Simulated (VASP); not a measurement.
# CdS (Hawleyite) (F-43m) in VASP: notebook

The runs below take CdS (Hawleyite) through elastic constants, vibrations by perturbation theory, dielectric tensor, with LDA, PBE.

All numbers are computed with VASP 6.6.1; they aren't measurements. Logs are shortened: lines on timing, memory, paths and dates and some standing lists are left out, and cuts for length are marked.

**1. The cell of the first run**

It takes space group F-43m (No. 216, cubic). The conventional cell has a = 5.833 Å, b = 5.833 Å, c = 5.833 Å, α = 90.00°, β = 90.00°, γ = 90.00°. Within 3.3 Å of Cd (site symmetry -43m) lie 4 S at 2.53 Å. Within 3.3 Å of S (site symmetry -43m) lie 4 Cd at 2.53 Å.

**2. Elastic constants, LDA**

Contents of INCAR:

```
PREC = Accurate ; ENCUT = 600
EDIFF = 1E-8 ; ISMEAR = 0
SIGMA = 0.01 ; LREAL = F
LASPH = T ; NELM = 60
ALGO = Normal ; ISIF = 3
LWAVE = F ; LCHARG = F
GGA = CA ; NBANDS = 16
IBRION = 6 ; NFREE = 2
POTIM = 0.015 ; NSW = 1
```

Contents of KPOINTS:

```
Automatic mesh
0
Gamma
  6 6 6
```

Contents of POSCAR:

```
CdS
1.0
    0.0000000000      2.9165000000      2.9165000000
    2.9165000000      0.0000000000      2.9165000000
    2.9165000000      2.9165000000      0.0000000000
Cd S
1 1
Direct
    0.0000000000      0.0000000000      0.0000000000
    0.7500000000      0.7500000000      0.7500000000
```

Potentials or basis: VASP PAW LDA potentials, release 64 (Cd, S).

The run is started by

```bash
$ cat potpaw_LDA.64/Cd/POTCAR potpaw_LDA.64/S/POTCAR > POTCAR
$ mpirun -np 1 vasp_std > vasp.out
```

OUTCAR:

```text
PREC = Accurate
   ENCUT = 600
   EDIFF = 1E-8
   ISMEAR = 0
   LREAL = F
   LASPH = T
   NELM = 60
   ISIF = 3
   GGA = CA
   IBRION = 6
   NFREE = 2
   POTIM = 0.015
   NSW = 1

 ion  position               nearest neighbor table
   1  0.000  0.000  0.000-   2 2.53   2 2.53   2 2.53   2 2.53
   2  0.750  0.750  0.750-   1 2.53   1 2.53   1 2.53   1 2.53

  LATTYP: Found a face centered cubic cell.
 ALAT       =     5.8330000000

  Lattice vectors:

 A1 = (   0.0000000000,   2.9165000000,   2.9165000000)
 A2 = (   2.9165000000,   0.0000000000,   2.9165000000)
 A3 = (   2.9165000000,   2.9165000000,   0.0000000000)

Analysis of symmetry for initial positions (statically):
=====================================================================
 Subroutine PRICEL returns:
 Original cell was already a primitive cell.

 Routine SETGRP: Setting up the symmetry group for a
 face centered cubic supercell.

 Subroutine GETGRP returns: Found 24 space group operations
 (whereof 24 operations were pure point group operations)
 out of a pool of 48 trial point group operations.

The static configuration has the point symmetry T_d .

Analysis of symmetry for dynamics (positions and initial velocities):
=====================================================================
 Subroutine PRICEL returns:
 Original cell was already a primitive cell.

 Routine SETGRP: Setting up the symmetry group for a
 face centered cubic supercell.

 Subroutine GETGRP returns: Found 24 space group operations
 (whereof 24 operations were pure point group operations)
 out of a pool of 48 trial point group operations.

The dynamic configuration has the point symmetry T_d .

 Subroutine INISYM returns: Found 24 space group operations
 (whereof 24 operations are pure point group operations),
 and found     1 'primitive' translations

----------------------------------------------------------------------------------------

                                     Primitive cell

  volume of cell :      49.6153

  direct lattice vectors                    reciprocal lattice vectors
     0.000000000  2.916500000  2.916500000    -0.171438368  0.171438368  0.171438368
     2.916500000  0.000000000  2.916500000     0.171438368 -0.171438368  0.171438368
     2.916500000  2.916500000  0.000000000     0.171438368  0.171438368 -0.171438368

  length of vectors
     4.124553855  4.124553855  4.124553855     0.296939964  0.296939964  0.296939964

  position of ions in fractional coordinates (direct lattice)
     0.000000000  0.000000000  0.000000000
     0.750000000  0.750000000  0.750000000

  ion indices of the primitive-cell ions
   primitive index   ion index
                 1           1
                 2           2

----------------------------------------------------------------------------------------

 KPOINTS: Automatic mesh

Automatic generation of k-mesh.
 Grid dimensions read from file:
 generate k-points for:    6    6    6

 Generating k-lattice:

  Cartesian coordinates                     Fractional coordinates (reciprocal lattice)
    -0.028573061  0.028573061  0.028573061     0.166666667  0.000000000  0.000000000
     0.028573061 -0.028573061  0.028573061     0.000000000  0.166666667  0.000000000
     0.028573061  0.028573061 -0.028573061     0.000000000  0.000000000  0.166666667

  Length of vectors
[... 87 lines left out ...]

 number of electron      17.9999999 magnetization

 Free energy of the ion-electron system (eV)
  ---------------------------------------------------
  ext. energy  EPLUGINS =         0.00000000
  ---------------------------------------------------
  free energy    TOTEN  =        -7.39485769 eV

  energy without entropy =       -7.39485769  energy(sigma->0) =       -7.39485769

------------------------ aborting loop because EDIFF is reached ----------------------------------------

  FORCE on cell =-STRESS in cart. coord.  units (eV):
  Direction    XX          YY          ZZ          XY          YZ          ZX
  --------------------------------------------------------------------------------------
  -------------------------------------------------------------------------------------
  Total       -0.6241728     -0.6241728     -0.6241728     -0.0000000      0.0000000      0.0000000
  in kB      -20.1557752    -20.1557752    -20.1557752     -0.0000000      0.0000000      0.0000000
  external PRESSURE =     -20.1557752 kB  Pullay stress =       0.0000000 kB
[... 89 lines left out ...]
  FREE ENERGIE OF THE ION-ELECTRON SYSTEM (eV)
  ---------------------------------------------------
  free  energy   TOTEN  =        -7.4016332404 eV

  energy  without entropy=       -7.4016332404  energy(sigma->0) =       -7.40163324

[... ionic steps 4 to 14 ...]

--------------------------------------- Ionic step       15  -------------------------------------------

 number of electron      18.0000001 magnetization

------------------------ aborting loop because EDIFF is reached ----------------------------------------
[... 67 lines left out ...]
--------------------------------------- Ionic step       17  -------------------------------------------

 number of electron      17.9999999 magnetization

 Free energy of the ion-electron system (eV)
  ---------------------------------------------------
  ext. energy  EPLUGINS =         0.00000000
  ---------------------------------------------------
  free energy    TOTEN  =        -7.39430534 eV

  energy without entropy =       -7.39430534  energy(sigma->0) =       -7.39430534

 E-fermi :   1.1801     XC(G=0):  -9.5854

 val. band max:        1.1344547346   @ k =   0.0000   0.0000   0.0000
 cond. band min:       2.0202220879   @ k =   0.0000   0.0000   0.0000
 fundamental gap:      0.8857673533
 Fermi energy:         1.1801471920

 k-point     1 :       0.0000    0.0000    0.0000
  band No.  band energies     occupation
      1     -11.2265      2.00000
      2      -6.6622      2.00000
      3      -6.6512      2.00000
      4      -6.6403      2.00000
      5      -6.1669      2.00000
      6      -6.1668      2.00000
[... 433 lines left out ...]
      3      -6.4618      2.00000
      4      -6.2046      2.00000
      5      -6.1219      2.00000
      6      -5.7660      2.00000
[... 8 lines left out ...]
     15      13.6929      0.00000
     16      13.7641      0.00000

 [... further k-points ...]
[... 5 lines left out ...]
  --------------------------------------------------------------------------------------
  -------------------------------------------------------------------------------------
  Total       -0.6242532     -0.6221891     -0.6221891      0.0000000     -0.0902674      0.0000000
  in kB      -20.1583694    -20.0917168    -20.0917168      0.0000000     -2.9149132      0.0000000
  external PRESSURE =     -20.1139343 kB  Pullay stress =       0.0000000 kB
[... 17 lines left out ...]
  FREE ENERGIE OF THE ION-ELECTRON SYSTEM (eV)
  ---------------------------------------------------
  free  energy   TOTEN  =        -7.3943053386 eV

  energy  without entropy=       -7.3943053386  energy(sigma->0) =       -7.39430534

 INTERNAL STRAIN TENSORS FROM STRAINED CELLS
 ============================================

 INTERNAL STRAIN TENSOR FOR ION    1 for displacements in x,y,z  (eV/Angst):
          X           Y           Z          XY          YZ          ZX
  --------------------------------------------------------------------------------
  x    -0.00000     0.00000    -0.00000     0.00000    -6.00122     0.00000
  y    -0.00000     0.00000    -0.00000     0.00000    -0.00000    -6.00119
  z    -0.00000     0.00000    -0.00000    -6.00181     0.00000     0.00000

 INTERNAL STRAIN TENSORS FROM DISPLACED ATOMS
 ============================================

 INTERNAL STRAIN TENSOR FOR ION    1 for displacements in x,y,z  (eV/Angst):
          X           Y           Z          XY          YZ          ZX
  --------------------------------------------------------------------------------
  x    -0.00000    -0.00000    -0.00000     0.00000    -6.00907     0.00000
  y     0.00000     0.00000     0.00000     0.00000     0.00000    -6.00907
  z    -0.00000    -0.00000    -0.00000    -6.00907     0.00000     0.00000

 INTERNAL STRAIN TENSOR FOR ION    2 for displacements in x,y,z  (eV/Angst):
          X           Y           Z          XY          YZ          ZX
  --------------------------------------------------------------------------------
  x     0.00000     0.00000     0.00000     0.00000     6.01092     0.00000
  y    -0.00000    -0.00000    -0.00000     0.00000     0.00000     6.01092
  z     0.00000     0.00000     0.00000     6.01092     0.00000     0.00000

 Eigenvectors and eigenvalues of the dynamical matrix
 ----------------------------------------------------

   1 f  =    6.929217 THz    43.537553 2PiTHz  231.133791 cm-1    28.656925 meV
             X         Y         Z           dx          dy          dz
      0.000000  0.000000  0.000000     0.000000    0.470814    0.000000
      4.374750  4.374750  4.374750     0.000000   -0.882232    0.000000
[... 21 lines left out ...]
   6 f/i=    0.002329 THz     0.014633 2PiTHz    0.077683 cm-1     0.009631 meV
             X         Y         Z           dx          dy          dz
      0.000000  0.000000  0.000000     0.000000    0.000000    0.882232
      4.374750  4.374750  4.374750     0.000000    0.000000    0.470814

--------------------------------------------------------------------------------------------------------

 ELASTIC MODULI CONTR FROM IONIC RELAXATION (kBar)
 Direction    XX          YY          ZZ          XY          YZ          ZX
 --------------------------------------------------------------------------------
 XX          -0.0000     -0.0000     -0.0000     -0.0000     -0.0000      0.0000
 YY          -0.0000     -0.0000     -0.0000     -0.0000     -0.0000      0.0000
 ZZ          -0.0000     -0.0000     -0.0000     -0.0000     -0.0000      0.0000
 XY          -0.0000     -0.0000     -0.0000   -238.0767      0.0000      0.0000
 YZ          -0.0000     -0.0000     -0.0000      0.0000   -238.0767      0.0000
 ZX           0.0000      0.0000      0.0000      0.0000      0.0000   -238.0767
 --------------------------------------------------------------------------------

 TOTAL ELASTIC MODULI (kBar)
 Direction    XX          YY          ZZ          XY          YZ          ZX
 --------------------------------------------------------------------------------
 XX         755.8322    529.2351    529.2351      0.0000      0.0000      0.0000
 YY         529.2351    755.8322    529.2351     -0.0000     -0.0000      0.0000
 ZZ         529.2351    529.2351    755.8322      0.0000     -0.0000      0.0000
 XY           0.0000     -0.0000      0.0000    287.8618      0.0000      0.0000
 YZ           0.0000     -0.0000     -0.0000      0.0000    287.8618      0.0000
 ZX           0.0000      0.0000      0.0000      0.0000      0.0000    287.8618
 --------------------------------------------------------------------------------
```

Wall time 10 min (1 thread of Intel Xeon 6975P-C, shared host); peak memory 0.26 GiB.

What came out:

```yaml
Elastic_constants_C11_C12_C44: 74, 51, 29 GPa
Voigt_bulk_modulus: 58 GPa
Highest_phonon_frequency_at_Γ_LO-TO_splitting_left_out: 231 cm⁻¹
```

Phonon frequencies in cm⁻¹ (negative: imaginary):
```csv
q point,frequencies
"(0.000, 0.000, 0.000)",0 0 0 231 231 231
```

Elastic tensor in Voigt notation (GPa, in the Cartesian axes of the cell as first typed):
```
74 51 51  0  0  0
51 74 51  0  0  0
51 51 74  0  0  0
 0  0  0 29  0  0
 0  0  0  0 29  0
 0  0  0  0  0 29
```

Clamped-ion elastic tensor (GPa):
```
74 51 51  0  0  0
51 74 51  0  0  0
51 51 74  0  0  0
 0  0  0 53  0  0
 0  0  0  0 53  0
 0  0  0  0  0 53
```

Note on the elastic constants: the cell is under a tension of 2.0 GPa (a pressure of −2.0 GPa), the mean of the first three numbers on OUTCAR's first "in kB" line. With IBRION = 6, VASP's tables follow a convention in which the nine constants of the upper-left block (C11, C12, …, C33) lack the cell's pressure, while stability, moduli and sound speeds follow from the slopes of stress against strain, which include it. So 2.0 GPa was taken from those nine, and the others, such as C44, are unchanged. That makes C11 74 GPa in place of 76, and the Voigt bulk modulus 58 GPa in place of 60. The table in the OUTCAR excerpt is as VASP printed it.

Caveat: the cell is under stress, which shifts elastic constants.

(Part 1 of 3 ends here.)
